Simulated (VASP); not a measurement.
# LiCe3 (Pm-3m) in VASP: single point with PBE

Aim: the single point of LiCe3 with PBE.

Program: VASP 6.6.1. These are calculated values, not measurements. Logs are shortened: lines on timing, memory, paths and dates and some standing lists are left out, and cuts for length are marked.

**1. The cell of the first run**

Symmetry: Pm-3m, No. 221, cubic system. The conventional cell has a = 4.738 Å, b = 4.738 Å, c = 4.738 Å, α = 90.00°, β = 90.00°, γ = 90.00°. Within 4.4 Å of Ce (site symmetry 4/mmm) lie 8 Ce at 3.35 Å and 4 Li at 3.35 Å. Within 4.4 Å of Li (site symmetry m-3m) lie 12 Ce at 3.35 Å.

**2. Single point, PBE, collinear spin, ferromagnetic start**

The input, INCAR:

```
PREC     = Accurate       # precision mode
ENCUT    = 750            # plane-wave cutoff, eV
EDIFF    = 1E-6           # SCF threshold, eV
ISMEAR   = -1             # smearing method
SIGMA    = 0.05           # smearing width, eV
LREAL    = F              # projectors in reciprocal space
LASPH    = T              # aspherical terms in the spheres
NELM     = 200            # most SCF steps
ALGO     = Normal         # electronic algorithm
ISIF     = 2              # what is computed and relaxed
LWAVE    = F              # write WAVECAR
LCHARG   = T              # write CHGCAR
ISPIN    = 2              # spin polarisation
MAGMOM   = 2.5 2.5 2.5 0  # initial moments
LORBIT   = 11             # projections on sites
LMAXMIX  = 6              # l up to which the mixer works
GGA      = PE             # functional
LELF     = T              # ELF
LVHAR    = T            
NBANDS   = 32             # bands
GGA_COMPAT= F
```

The input, KPOINTS:

```
regular mesh
0
Gamma
  6 6 6
```

The input, POSCAR:

```
LiCe3
1.0
    4.7378700000      0.0000000000      0.0000000000
    0.0000000000      4.7378700000      0.0000000000
    0.0000000000      0.0000000000      4.7378700000
Ce Li
3 1
Direct
    0.5000000000      0.0000000000      0.5000000000
    0.0000000000      0.5000000000      0.5000000000
    0.5000000000      0.5000000000      0.0000000000
    0.0000000000      0.0000000000      0.0000000000
```

Potentials or basis: VASP PAW PBE potentials, release 64 (Ce, Li_sv).

On the command line:

```console
cat potpaw_PBE.64/Ce/POTCAR potpaw_PBE.64/Li_sv/POTCAR > POTCAR
mpirun -np 1 vasp_std > vasp.out
```

OUTCAR:

```text
PREC = Accurate
   ENCUT = 750
   EDIFF = 1E-6
   ISMEAR = -1
   LREAL = F
   LASPH = T
   NELM = 200
   ISIF = 2
   ISPIN = 2
   LORBIT = 11
   GGA = PE

 ion  position               nearest neighbor table
   1  0.500  0.000  0.500-
   2  0.000  0.500  0.500-
   3  0.500  0.500  0.000-
   4  0.000  0.000  0.000-

  LATTYP: Found a simple cubic cell.
 ALAT       =     4.7378700000

  Lattice vectors:

 A1 = (   4.7378700000,   0.0000000000,   0.0000000000)
 A2 = (   0.0000000000,   4.7378700000,   0.0000000000)
 A3 = (   0.0000000000,   0.0000000000,   4.7378700000)

Analysis of symmetry for initial positions (statically):
=====================================================================
 Subroutine PRICEL returns:
 Original cell was already a primitive cell.

 Routine SETGRP: Setting up the symmetry group for a
 simple cubic supercell.

 Subroutine GETGRP returns: Found 48 space group operations
 (whereof 48 operations were pure point group operations)
 out of a pool of 48 trial point group operations.

The static configuration has the point symmetry O_h .

Analysis of symmetry for dynamics (positions and initial velocities):
=====================================================================
 Subroutine PRICEL returns:
 Original cell was already a primitive cell.

 Routine SETGRP: Setting up the symmetry group for a
 simple cubic supercell.

 Subroutine GETGRP returns: Found 48 space group operations
 (whereof 48 operations were pure point group operations)
 out of a pool of 48 trial point group operations.

The dynamic configuration has the point symmetry O_h .

Analysis of structural, dynamic, and magnetic symmetry:
=====================================================================
 Subroutine PRICEL returns:
 Original cell was already a primitive cell.

 Routine SETGRP: Setting up the symmetry group for a
 simple cubic supercell.

 Subroutine GETGRP returns: Found 48 space group operations
 (whereof 48 operations were pure point group operations)
 out of a pool of 48 trial point group operations.

The overall configuration has the point symmetry O_h .

 Subroutine INISYM returns: Found 48 space group operations
 (whereof 48 operations are pure point group operations),
 and found     1 'primitive' translations
[... 117 lines left out ...]
  Thomas-Fermi vector in A             =   2.308220
   LORBIT       =     11    0 simple, 1 ext, 2 COOP (PROOUT), +10 PAW based schemes
   GGA     = PE    functional components
   LHFCALC =     F    Hartree Fock is set to
   AEXX    =    0.0000 exact exchange contribution
   IVDW    =     0    specifies the selected vdW correction
   LEPSILON=     F    determine dielectric tensor
   LRPA    =     F    only Hartree local field effects (RPA)
 spin polarized calculation
  energy-cutoff  :      750.00
  volume of cell :      106.35
 maximum number of plane-waves:      4984
   NGX = 21   NGY = 21   NGZ = 21

 number of electron      38.9999995 magnetization       2.5653815

 Free energy of the ion-electron system (eV)
  ---------------------------------------------------
  ext. energy  EPLUGINS =         0.00000000
  ---------------------------------------------------
  free energy    TOTEN  =       -18.67412878 eV

  energy without entropy =      -18.56775575  energy(sigma->0) =      -18.62094226

 E-fermi :   6.8797     XC(G=0): -10.1979

 val. band max:        6.8785885955   @ k =   0.5000   0.5000   0.0000
 cond. band min:       6.8800183592   @ k =   0.3333   0.3333   0.3333
 fundamental gap:      0.0014297637
 Fermi energy:         6.8796723505

 spin component 1

 k-point     1 :       0.0000    0.0000    0.0000
  band No.  band energies     occupation
      1     -38.4745      1.00000
      2     -27.8986      1.00000
      3     -27.3885      1.00000
      4     -27.3885      1.00000
      5     -11.3681      1.00000
      6     -11.3681      1.00000
[... 669 lines left out ...]
     30       7.4584      0.00001
     31       7.4584      0.00001
 Fermi energy:         6.8796723505

 spin component 2

 k-point     1 :       0.0000    0.0000    0.0000
  band No.  band energies     occupation
      1     -38.4766      1.00000
      2     -27.5565      1.00000
      3     -27.0417      1.00000
      4     -27.0417      1.00000
      5     -11.0755      1.00000
      6     -11.0755      1.00000
[... 669 lines left out ...]
     30       7.9234      0.00000
     31       7.9234      0.00000
 [bands above 31 left out]

------------------------ aborting loop because EDIFF is reached ----------------------------------------

  FORCE on cell =-STRESS in cart. coord.  units (eV):
  Direction    XX          YY          ZZ          XY          YZ          ZX
  --------------------------------------------------------------------------------------
  -------------------------------------------------------------------------------------
  Total        0.0219544      0.0219544      0.0219544      0.0000000     -0.0000000      0.0000000
  in kB        0.3307369      0.3307369      0.3307369      0.0000000     -0.0000000      0.0000000
  external PRESSURE =       0.3307369 kB  Pullay stress =       0.0000000 kB

 VOLUME and BASIS-vectors are now :
 -----------------------------------------------------------------------------
  energy-cutoff  :      750.00
  volume of cell :      106.35
      direct lattice vectors                 reciprocal lattice vectors
     4.737870000  0.000000000  0.000000000     0.211065310  0.000000000  0.000000000
     0.000000000  4.737870000  0.000000000     0.000000000  0.211065310  0.000000000
     0.000000000  0.000000000  4.737870000     0.000000000  0.000000000  0.211065310

 POSITION                                       TOTAL-FORCE (eV/Angst)
 -----------------------------------------------------------------------------------
      2.36894      0.00000      2.36894         0.000000      0.000000      0.000000
      0.00000      2.36894      2.36894         0.000000      0.000000      0.000000
      2.36894      2.36894      0.00000         0.000000      0.000000      0.000000
      0.00000      0.00000      0.00000         0.000000      0.000000      0.000000
 -----------------------------------------------------------------------------------
    total drift:                                0.000000     -0.000000      0.000000

  FREE ENERGIE OF THE ION-ELECTRON SYSTEM (eV)
  ---------------------------------------------------
  free  energy   TOTEN  =       -18.6741287826 eV

  energy  without entropy=      -18.5677557472  energy(sigma->0) =      -18.62094226

 total charge

# of ion       s       p       d       f       tot
--------------------------------------------------
    1        2.095   5.581   1.140   0.996   9.812
    2        2.095   5.581   1.140   0.996   9.812
    3        2.095   5.581   1.140   0.996   9.812
    4        2.048   0.058   0.000   0.000   2.107
--------------------------------------------------
tot          8.332  16.802   3.419   2.989  31.541

 magnetization (x)

# of ion       s       p       d       f       tot
--------------------------------------------------
    1        0.003   0.002   0.085   0.633   0.723
    2        0.003   0.002   0.085   0.633   0.723
    3        0.003   0.002   0.085   0.633   0.723
    4       -0.000  -0.000   0.000   0.000  -0.001
--------------------------------------------------
tot          0.010   0.005   0.254   1.900   2.169
```

Run time: 15 min. Hardware: 1 thread of Intel Xeon 8259CL, shared host; peak memory 0.43 GiB.

What came out:

| Quantity | Value |
| --- | --- |
| Free energy | -18.6741 eV |
| Pressure | 0.0 GPa |
| Net moment | 2.57 μB per cell |
| Site moments | Ce +0.72; Li -0.00 μB |
| Valence electrons inside the program's atomic spheres | Ce 9.81; Li 2.11 |

Levels at points of the mesh, in eV from the Fermi level:
Spin up:
```tsv
k point	band 18	band 19	band 20	band 21	band 22	band 23	band 24	band 25
(0.00, 0.00, 0.00)	-1.12	-1.06	-1.06	-0.16	0.18	0.18	0.18	0.35
(0.50, 0.00, 0.00)	-0.23	-0.23	-0.18	0.03	0.14	0.24	0.24	0.35
(0.50, 0.50, 0.00)	-0.29	-0.29	-0.27	-0.03	-0.03	-0.01	0.35	0.40
(0.50, 0.50, 0.50)	-0.08	-0.08	-0.08	-0.05	0.24	0.24	0.24	0.38
```
Spin down:
```
           k point  band 15  band 16  band 17  band 18  band 19  band 20  band 21  band 22
(0.00, 0.00, 0.00)    -2.74    -0.83    -0.83    -0.83    -0.83    -0.83     0.51     0.56
(0.50, 0.00, 0.00)    -1.09    -0.91    -0.56     0.07     0.07     0.42     0.53     0.54
(0.50, 0.50, 0.00)    -0.59    -0.18    -0.18    -0.01     0.00     0.00     0.51     0.53
(0.50, 0.50, 0.50)    -0.86    -0.86    -0.86     0.25     0.47     0.47     0.47     0.63
```

Caveat: the magnetic or orbital state may not be the lowest; spin-orbit coupling is left out, which moves the levels of the heavy elements; without U or exact exchange the f levels are misplaced, which can close gaps and shift moments and volumes. The state reached can hang on the start; a lower one may exist.
